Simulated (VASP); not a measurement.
# FePt (P4/mmm) in VASP: electric field gradients with PBE

Aim: the electric field gradients of FePt with PBE.

All numbers are computed with VASP 6.6.1; they aren't measurements. Logs are shortened: lines on timing, memory, paths and dates and some standing lists are left out, and cuts for length are marked.

## Step 1: The cell of the first run

Symmetry: P4/mmm, No. 123, tetragonal system. The conventional cell has a = 2.722 Å, b = 2.722 Å, c = 3.700 Å, α = 90.00°, β = 90.00°, γ = 90.00°. Within 3.5 Å of Fe (site symmetry 4/mmm) lie 8 Pt at 2.67 Å and 4 Fe at 2.72 Å. Pt (site symmetry 4/mmm) has 8 Fe at 2.67 Å and 4 Pt at 2.72 Å within 3.5 Å.

## Step 2: Electric field gradients, PBE

Contents of INCAR:

```
SYSTEM = FePt
PREC     = Accurate       ! precision mode
ENCUT    = 510            ! plane-wave cutoff, eV
EDIFF    = 1E-8           ! SCF threshold, eV
ISMEAR   = -1             ! smearing method
SIGMA    = 0.05           ! smearing width, eV
LREAL    = .False.        ! projectors in reciprocal space
LASPH    = .True.         ! aspherical terms in the spheres
NELM     = 120            ! most SCF steps
ALGO     = Normal         ! electronic algorithm
ISIF     = 2              ! what is computed and relaxed
LWAVE    = .False.        ! write WAVECAR
LCHARG   = .False.        ! write CHGCAR
GGA      = PE             ! functional
LEFG     = .True.       
NBANDS   = 24             ! bands
GGA_COMPAT= .False.
```

Contents of KPOINTS:

```
Automatic mesh
0
Gamma
  12 12 9
  0 0 0
```

Contents of POSCAR:

```
FePt
1.0
    2.7216540008      0.0000000000      0.0000000000
    0.0000000000      2.7216540008      0.0000000000
    0.0000000000      0.0000000000      3.7000000000
Fe Pt
1 1
Direct
    0.5000000000      0.5000000000      0.5000000000
    0.0000000000      0.0000000000      0.0000000000
```

Potentials or basis: VASP PAW PBE potentials, release 64 (Fe_sv, Pt_sv_GW).

Started as:

```console
> cat potpaw_PBE.64/Fe_sv/POTCAR potpaw_PBE.64/Pt_sv_GW/POTCAR > POTCAR
> mpirun -np 1 vasp_std > vasp.out
```

OUTCAR:

```text
SYSTEM = FePt
   PREC = Accurate
   ENCUT = 510
   EDIFF = 1E-8
   ISMEAR = -1
   LREAL = .False.
   LASPH = .True.
   NELM = 120
   ISIF = 2
   GGA = PE

 ion  position               nearest neighbor table
   1  0.500  0.500  0.500-   2 2.67   2 2.67   2 2.67   2 2.67   2 2.67   2 2.67   2 2.67   2 2.67

   2  0.000  0.000  0.000-   1 2.67   1 2.67   1 2.67   1 2.67   1 2.67   1 2.67   1 2.67   1 2.67

  LATTYP: Found a simple tetragonal cell.
 ALAT       =     2.7216540008
 C/A-ratio  =     1.3594674411

  Lattice vectors:

 A1 = (   2.7216540008,   0.0000000000,   0.0000000000)
 A2 = (   0.0000000000,   2.7216540008,   0.0000000000)
 A3 = (   0.0000000000,   0.0000000000,   3.7000000000)

Analysis of symmetry for initial positions (statically):
=====================================================================
 Subroutine PRICEL returns:
 Original cell was already a primitive cell.

 Routine SETGRP: Setting up the symmetry group for a
 simple tetragonal supercell.

 Subroutine GETGRP returns: Found 16 space group operations
 (whereof 16 operations were pure point group operations)
 out of a pool of 16 trial point group operations.

The static configuration has the point symmetry D_4h.

Analysis of symmetry for dynamics (positions and initial velocities):
=====================================================================
 Subroutine PRICEL returns:
 Original cell was already a primitive cell.

 Routine SETGRP: Setting up the symmetry group for a
 simple tetragonal supercell.

 Subroutine GETGRP returns: Found 16 space group operations
 (whereof 16 operations were pure point group operations)
 out of a pool of 16 trial point group operations.

The dynamic configuration has the point symmetry D_4h.

 Subroutine INISYM returns: Found 16 space group operations
 (whereof 16 operations are pure point group operations),
 and found     1 'primitive' translations

----------------------------------------------------------------------------------------

                                     Primitive cell

  volume of cell :      27.4074

  direct lattice vectors                    reciprocal lattice vectors
     2.721654001  0.000000000  0.000000000     0.367423633  0.000000000  0.000000000
     0.000000000  2.721654001  0.000000000     0.000000000  0.367423633  0.000000000
     0.000000000  0.000000000  3.700000000     0.000000000  0.000000000  0.270270270

  length of vectors
     2.721654001  2.721654001  3.700000000     0.367423633  0.367423633  0.270270270

  position of ions in fractional coordinates (direct lattice)
     0.500000000  0.500000000  0.500000000
     0.000000000  0.000000000  0.000000000

  ion indices of the primitive-cell ions
   primitive index   ion index
                 1           1
                 2           2

----------------------------------------------------------------------------------------

 KPOINTS: Automatic mesh

Automatic generation of k-mesh.
 Grid dimensions read from file:
 generate k-points for:   12   12    9

 Generating k-lattice:

  Cartesian coordinates                     Fractional coordinates (reciprocal lattice)
     0.030618636  0.000000000  0.000000000     0.083333333  0.000000000  0.000000000
     0.000000000  0.030618636  0.000000000     0.000000000  0.083333333  0.000000000
     0.000000000  0.000000000  0.030030030     0.000000000  0.000000000  0.111111111

  Length of vectors
     0.030618636  0.030618636  0.030030030

  Shift w.r.t. Gamma in fractional coordinates (k-lattice)
     0.000000000  0.000000000  0.000000000

 Subroutine IBZKPT returns following result:
 ===========================================

 Found    140 irreducible k-points:

 Following reciprocal coordinates:
            Coordinates               Weight
  0.000000  0.000000  0.000000      1.000000
  0.083333  0.000000  0.000000      4.000000
  0.166667  0.000000  0.000000      4.000000
  0.250000  0.000000  0.000000      4.000000
  0.333333  0.000000  0.000000      4.000000
  0.416667  0.000000  0.000000      4.000000
[... 16 lines left out ...]
  0.333333  0.333333  0.000000      4.000000
  0.416667  0.333333  0.000000      8.000000
 [... further k-points ...]
   k-points           NKPTS =    140   k-points in BZ     NKDIM =    140   number of bands    NBANDS=     24
   number of dos      NEDOS =    301   number of ions     NIONS =      2
   total plane-waves  NPLWV =  11200
   dimension x,y,z NGX =    20 NGY =   20 NGZ =   28
   dimension x,y,z NGXF=    40 NGYF=   40 NGZF=   56
   ions per type =               1   1
   NGX,Y,Z   is equivalent  to a cutoff of  12.22, 12.22, 12.58 a.u.
   NGXF,Y,Z  is equivalent  to a cutoff of  24.43, 24.43, 25.16 a.u.
 SYSTEM =  FePt
   PREC   = accura    normal or accurate (medium, high low for compatibility)
   ISTART =      0    job   : 0-new  1-cont  2-samecut
   ICHARG =      2    charge: 1-file 2-atom 10-const
   ISPIN  =      1    spin polarized calculation?
   LNONCOLLINEAR =      F non collinear calculations
   LSORBIT =      F    spin-orbit coupling
   LASPH  =      T    aspherical Exc in radial PAW
   ENCUT  =  510.0 eV  37.48 Ry    6.12 a.u.   5.01  5.01  6.81*2*pi/ulx,y,z
   NELM   =    120;   NELMIN=  2; NELMDL= -5     # of ELM steps
   EDIFF  = 0.1E-07   stopping-criterion for ELM
   LREAL  =      F    real-space projection
   EDIFFG = 0.1E-06   stopping-criterion for IOM
   NSW    =      0    number of steps for IOM
   IBRION =     -1    ionic relax: 0-MD 1-quasi-New 2-CG
   NFREE  =      0    steps in history (QN), initial steepest desc. (CG)
   ISIF   =      2    stress and relaxation
   ISYM   =      2    0-nonsym 1-usesym 2-fastsym
   POTIM  = 0.5000    time-step for ionic-motion
   TEBEG  =    0.0;   TEEND  =   0.0 temperature during run
   PSTRESS=    0.0 pullay stress
   NELECT =      34.0000    total number of electrons
   NUPDOWN=      -1.0000    fix difference up-down
   EMIN   =  10.00;   EMAX   =-10.00  energy-range for DOS
   EFERMI =   0.00;   METHOD = LEGACY
   ISMEAR =    -1;   SIGMA  =   0.05  broadening in eV -4-tet -1-fermi 0-gaus
   EFERMI_NEDOS =   21; number of points for ismear=-14 and -15
   IALGO  =     38    algorithm
   IMIX   =      4    mixing-type and parameters
     AMIX     =   0.40;   BMIX     =  1.00
     AMIX_MAG =   1.60;   BMIX_MAG =  1.00
  volume/ion in A,a.u.               =      13.70        92.48
  Fermi-wavevector in a.u.,A,eV,Ry     =   1.759052  3.324126 42.100005  3.094263
  Thomas-Fermi vector in A             =   2.828090
   LORBIT       =      0    0 simple, 1 ext, 2 COOP (PROOUT), +10 PAW based schemes
   GGA     = PE    functional components
   LHFCALC =     F    Hartree Fock is set to
   AEXX    =    0.0000 exact exchange contribution
   IVDW    =     0    specifies the selected vdW correction
   LEPSILON=     F    determine dielectric tensor
   LRPA    =     F    only Hartree local field effects (RPA)
 non-spin polarized calculation
  energy-cutoff  :      510.00
  volume of cell :       27.41
 maximum number of plane-waves:       730
   NGX = 11   NGY = 11   NGZ = 13

 number of electron      34.0000000 magnetization

 Free energy of the ion-electron system (eV)
  ---------------------------------------------------
  ext. energy  EPLUGINS =         0.00000000
  ---------------------------------------------------
  free energy    TOTEN  =       -14.15139828 eV

  energy without entropy =      -14.11696971  energy(sigma->0) =      -14.13418399

 E-fermi :  10.9819     XC(G=0): -13.7159

 val. band max:       10.9780448501   @ k =   0.4167   0.0833   0.1111
 cond. band min:      10.9882028528   @ k =   0.4167   0.4167   0.4444
 fundamental gap:      0.0101580027
 Fermi energy:        10.9818798537

 k-point     1 :       0.0000    0.0000    0.0000
  band No.  band energies     occupation
      1     -88.1364      2.00000
      2     -75.8856      2.00000
      3     -42.3351      2.00000
      4     -42.1691      2.00000
      5     -42.1691      2.00000
      6     -41.8647      2.00000
[... 16 lines left out ...]
     23      22.8482      0.00000
     24      28.0640      0.00000

 k-point     2 :       0.0833    0.0000    0.0000
  band No.  band energies     occupation
      1     -88.1353      2.00000
      2     -75.8850      2.00000
      3     -42.3287      2.00000
      4     -42.1870      2.00000
      5     -42.1656      2.00000
      6     -41.8746      2.00000
[... 586 lines left out ...]
 k-point    24 :       0.4167    0.3333    0.0000
  band No.  band energies     occupation
      1     -88.1127      2.00000
      2     -75.8700      2.00000
      3     -42.4275      2.00000
      4     -42.3724      2.00000
      5     -42.2016      2.00000
      6     -41.9518      2.00000
[... 16 lines left out ...]
     23      22.8233      0.00000
     24      24.2370      0.00000

 [... further k-points ...]

------------------------ aborting loop because EDIFF is reached ----------------------------------------

  FORCE on cell =-STRESS in cart. coord.  units (eV):
  Direction    XX          YY          ZZ          XY          YZ          ZX
  --------------------------------------------------------------------------------------
  -------------------------------------------------------------------------------------
  Total       -2.7412226     -2.7412226     -2.0516452      0.0000000      0.0000000      0.0000000
  in kB     -160.2460492   -160.2460492   -119.9348230      0.0000000      0.0000000      0.0000000
  external PRESSURE =    -146.8089738 kB  Pullay stress =       0.0000000 kB

 VOLUME and BASIS-vectors are now :
 -----------------------------------------------------------------------------
  energy-cutoff  :      510.00
  volume of cell :       27.41
      direct lattice vectors                 reciprocal lattice vectors
     2.721654001  0.000000000  0.000000000     0.367423633  0.000000000  0.000000000
     0.000000000  2.721654001  0.000000000     0.000000000  0.367423633  0.000000000
     0.000000000  0.000000000  3.700000000     0.000000000  0.000000000  0.270270270

 POSITION                                       TOTAL-FORCE (eV/Angst)
 -----------------------------------------------------------------------------------
      1.36083      1.36083      1.85000         0.000000      0.000000      0.000000
      0.00000      0.00000      0.00000         0.000000      0.000000      0.000000
 -----------------------------------------------------------------------------------
    total drift:                               -0.000000      0.000000      0.000000

  FREE ENERGIE OF THE ION-ELECTRON SYSTEM (eV)
  ---------------------------------------------------
  free  energy   TOTEN  =       -14.1513982754 eV

  energy  without entropy=      -14.1169697110  energy(sigma->0) =      -14.13418399

 Electric field gradients (V/A^2)
---------------------------------------------------------------------
 ion       V_xx      V_yy      V_zz      V_xy      V_xz      V_yz
---------------------------------------------------------------------
   1       3.819     3.819    -7.637    -0.000    -0.000    -0.000
   2     -25.497   -25.497    50.995    -0.000    -0.000     0.000
---------------------------------------------------------------------

 Electric field gradients after diagonalization (V/A^2)
 (convention: |V_zz| > |V_xx| > |V_yy|)
----------------------------------------------------------------------
 ion       V_xx      V_yy      V_zz     asymmetry (V_yy - V_xx)/ V_zz
----------------------------------------------------------------------
   1       3.819     3.819    -7.637       0.000
   2     -25.497   -25.497    50.995       0.000
----------------------------------------------------------------------

           NMR quadrupolar parameters

 Cq : quadrupolar parameter    Cq=e*Q*V_zz/h
 eta: asymmetry parameters     (V_yy - V_xx)/ V_zz
 Q  : nuclear electric quadrupole moment in mb (millibarn)
----------------------------------------------------------------------
 ion       Cq(MHz)       eta       Q (mb)
----------------------------------------------------------------------
   1      -0.018       0.000       1.000
   2       0.123       0.000       1.000
----------------------------------------------------------------------
```

It took 44 s on 1 thread of Intel Xeon 6975P-C (Granite Rapids), shared host; peak memory 0.21 GiB.

Results:

```
Free energy                             : -14.1514 eV
Pressure                                : -14.7 GPa
Band gap on the k mesh                  : zero (bands 17 and 18 overlap by 1.37 eV)
Largest electric field gradient by atom : Fe -7.6; Pt +51.0 V/Å²
```

Stress tensor (GPa, compression positive):
```
-16.02   0.00   0.00
  0.00 -16.02   0.00
  0.00   0.00 -11.99
```

Levels at points of the mesh, in eV from the Fermi level:
| k point | band 14 | band 15 | band 16 | band 17 | band 18 | band 19 | band 20 | band 21 |
| --- | --- | --- | --- | --- | --- | --- | --- | --- |
| (0.00, 0.00, 0.00) | -1.62 | -1.34 | -0.44 | 0.40 | 0.71 | 0.71 | 2.54 | 10.40 |
| (0.50, 0.00, 0.00) | -1.97 | -1.82 | -1.81 | -0.74 | -0.36 | 1.59 | 1.95 | 11.06 |
| (0.50, 0.50, 0.00) | 0.39 | 0.45 | 0.63 | 0.80 | 0.80 | 1.74 | 1.74 | 7.95 |

Electric field gradients, principal values (V/Å²):
| atom | least | middle | greatest (by size) |
| --- | --- | --- | --- |
| 1 Fe | 3.819 | 3.819 | -7.637 |
| 2 Pt | -25.497 | -25.497 | 50.995 |

Caveat: the cell stands under tension; without QUAD_EFG the Cq values of the log hold for a quadrupole moment of 1 mb, not for the nuclei; spin-orbit coupling is left out, which moves the levels of the heavy elements; the run has no spin polarisation. Spin polarisation is off, so any magnetic state and its effect on volume and gap are missing.
